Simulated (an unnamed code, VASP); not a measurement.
**Li2NbO3 in VASP and in the unnamed code**

```
Li Nb O
1.0
     2.22923    1.28705    3.76538
    -2.22923    1.28705    3.76538
     0.00000   -2.57409    3.76538
Li Nb O
2 1 3
Direct
  0.12267 0.12267 0.12267
  0.87733 0.87733 0.87733
  0.50000 0.50000 0.50000
  0.50000 0.00000 0.50000
  0.00000 0.50000 0.50000
  0.50000 0.50000 0.00000
```

Change from the starting cell: species swapped into the Er2Fe3Cu type (R-3m, No. 166).

Alike in both runs: task single point; functional PBE; k mesh 6 × 6 × 6; occupations gaussian, width 0.1 eV; collinear spin.

|  | VASP | unnamed code |
| --- | --- | --- |
| version | VASP 6.6.1 | unnamed code |
| potentials or method | VASP PAW PBE potentials, release 64 (Li_sv, Nb_sv, O) | scalar-relativistic, plane waves, PAW |
| plane-wave cutoff (eV) | 1000 | 420 |
| valence electrons in the cell | 37 | 37 |

VASP gave:

- gap on the k mesh at the Fermi level (eV): none
- pressure (GPa): -3.3
- traceless stress, the component that is largest in VASP (GPa): -60.00
- rms of the force components (eV/Å): 0.289
- net moment per atom (μB): 0.33
- size of the moment on the site where the two differ most (μB): 0.52

Q: Which values does the unnamed code return?

A: gap on the k mesh at the Fermi level (eV): none; pressure (GPa): -3.2; traceless stress, the component that is largest in VASP (GPa): -59.97; rms of the force components (eV/Å): 0.289; net moment per atom (μB): 0.33; size of the moment on the site where the two differ most (μB): 0.56.

Site moments also hang on the region over which each program counts them. Atom by atom the forces differ by 0.001 eV/Å (rms over components). A gap of «none» marks a metal or a gap that the smearing closes. The unnamed code's warnings: no starting moments.

Time and hardware:

|  | VASP | unnamed code |
| --- | --- | --- |
| wall time | not given | 24 s |
| run on | 4 cores (one MPI rank each) | 1 thread |
| processor | AMD EPYC 7R13 (Zen 3) | AMD EPYC (Zen 3) |
| launch command | `mpirun -np 4 vasp_std > vasp.out` | `dft run input.yaml --threads 1 --pin off --max-ram 2560MiB --backend cpu --events-out ev --progress --plain --runs-dir out` |

Each time is that of a single run on a shared host, so it is rough. A time includes anything else that the run computed. The unnamed code was a development build.
